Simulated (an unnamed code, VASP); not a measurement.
## CdTe: VASP beside the unnamed code

```
CELL_PARAMETERS angstrom
0.00000 3.30869 3.30869
3.30869 0.00000 3.30869
3.30869 3.30869 0.00000
ATOMIC_POSITIONS crystal
Cd 0.00000 0.00000 0.00000
Te 0.25000 0.25000 0.25000
```

Alike in both runs: task relaxation of cell and atoms; functional PBE; dispersion D3(BJ); k mesh 10 × 10 × 10; occupations gaussian, width 0.02 eV; no spin polarisation.

```csv
,VASP,unnamed code
version,VASP 6.6.1,unnamed code
potentials or method,"VASP PAW PBE potentials, release 64 (Cd, Te)","scalar-relativistic, plane waves, PAW"
plane-wave cutoff (eV),500,420
valence electrons in the cell,18,36
```

The unnamed code gave:

| Item | Value |
| --- | --- |
| gap on the k mesh at the Fermi level, each at its own relaxed structure (eV) | 0.72 |
| relaxed volume (Å³/atom) | 34.59 |
| relaxed length of the cell vector where the two differ most in proportion (Å) | 4.608 |

**Question.** Which values does VASP return?

**Answer.** gap on the k mesh at the Fermi level, each at its own relaxed structure (eV): 0.71; relaxed volume (Å³/atom): 34.70; relaxed length of the cell vector where the two differ most in proportion (Å): 4.613.

VASP's potentials hold 18 valence electrons a cell and the unnamed code's 36, so a difference there can come from the potentials and not from the codes.

Spin-orbit coupling is off throughout.

Run times:

|  | VASP | unnamed code |
| --- | --- | --- |
| wall time | not given | 30 s |
| run on | 1 core | 1 thread |
| processor | Intel Xeon 8481C | not recorded |
| launch command | `mpirun -np 1 vasp_std > vasp.out` | `dft run input.yaml --threads 1 --pin off --max-ram 2560MiB --backend cpu --events-out ev --progress --plain --runs-dir out` |

Each run was timed once on a shared host, so it is rough. The unnamed code's time covers its whole relaxation, of 5 steps. The unnamed code was a development build. These times show the scale of the cost.
